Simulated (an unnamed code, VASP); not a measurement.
**Two plane-wave programs on Li2H**

```
CELL_PARAMETERS angstrom
3.37554 0.00000 0.00000
-1.68777 2.92330 0.00000
0.00000 0.00000 5.23209
ATOMIC_POSITIONS crystal
Li 0.00000 0.00000 0.75000
Li 0.00000 0.00000 0.25000
H 0.33333 0.66667 0.00000
```

Change from the starting cell: ordered vacancies on the anion sites of nickel arsenide (P-6m2, No. 187).

Alike in both runs: task relaxation of cell and atoms; functional PBE; k mesh 6 × 6 × 4; occupations gaussian, width 0.1 eV; no spin polarisation.

```csv
,VASP,unnamed code
version,VASP 6.6.1,unnamed code
potentials or method,"VASP PAW PBE potentials, release 64 (Li_sv, H), cutoff 600 eV","scalar-relativistic, plane waves, PAW"
valence electrons in the cell,7,7
```

```csv
,VASP,unnamed code,unnamed code less VASP
"gap on the k mesh at the Fermi level, each at its own relaxed structure (eV)",none,none,-
relaxed volume (Å³/atom),11.74,11.78,+0.042
relaxed length of the cell vector where the two differ most in proportion (Å),5.206,5.227,+0.0211
```

A gap of «none» marks a metal or a gap that the smearing closes.

Noted on VASP's run: the cutoff is under 1.25 times that of the potentials, so the pressure is a little rough; the volume moved by over 15 %.

Time and hardware:

- unnamed code: 6 s of wall time on 1 thread of an Arm Neoverse V2, started by `dft run input.yaml --threads 1 --pin off --max-ram 2048MiB --backend cpu --events-out ev --progress --plain --runs-dir out`.

Each time is that of a single run on a host shared with other jobs, which can slow it. The unnamed code's time covers its whole relaxation, of 7 steps. The unnamed code was a development build. These times show the scale of the cost.
